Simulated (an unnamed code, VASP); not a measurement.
## TePtSe3: VASP beside the unnamed code

```
Te Pt Se
1.0
     3.55282    2.05122    3.60538
    -3.55282    2.05122    3.60538
     0.00000   -4.10245    3.60538
Te Pt Se
1 1 3
Direct
  0.50000 0.50000 0.50000
  0.00000 0.00000 0.00000
  0.00000 0.00000 0.50000
  0.50000 0.00000 0.00000
  0.00000 0.50000 0.00000
```

Alike in both runs: task relaxation of cell and atoms; functional PBE; k mesh 3 × 3 × 3; occupations gaussian, width 0.1 eV; collinear spin.

|  | VASP | unnamed code |
| --- | --- | --- |
| version | VASP 6.6.1 | unnamed code |
| potentials or method | VASP PAW PBE potentials, release 64 (Te, Pt, Se), cutoff 600 eV | scalar-relativistic, plane waves, PAW |
| valence electrons in the cell | 34 | 82 |

```csv
,VASP,unnamed code,unnamed code less VASP
"gap on the k mesh at the Fermi level, each at its own relaxed structure (eV)",none,none,-
net moment per atom (μB),0.00,0.00,0.000
relaxed volume (Å³/atom),24.54,24.51,-0.032
relaxed cell length with the largest relative difference (Å),5.219,5.219,-0.0009
```

A gap of «none» marks a metal or a gap that the smearing closes. VASP's potentials hold 34 valence electrons a cell and the unnamed code's 82, so a difference there can come from the potentials and not from the codes. The unnamed code's warnings: seeded moment not kept.

The k mesh is coarse, so the values compare programs but aren't converged. Spin-orbit coupling is off throughout. Noted on VASP's run: the volume moved by over 15 %.

Run times:

- unnamed code: 33 s of wall time on 1 thread of an Intel Xeon 6975P-C (Granite Rapids), started by `dft run input.yaml --threads 1 --pin off --max-ram 2560MiB --backend cpu --events-out ev --progress --plain --runs-dir out`.

Each run was timed once on a host shared with other jobs, which can slow it. The unnamed code's time covers its whole relaxation, of 8 steps. The unnamed code was a development build. These times show the scale of the cost.
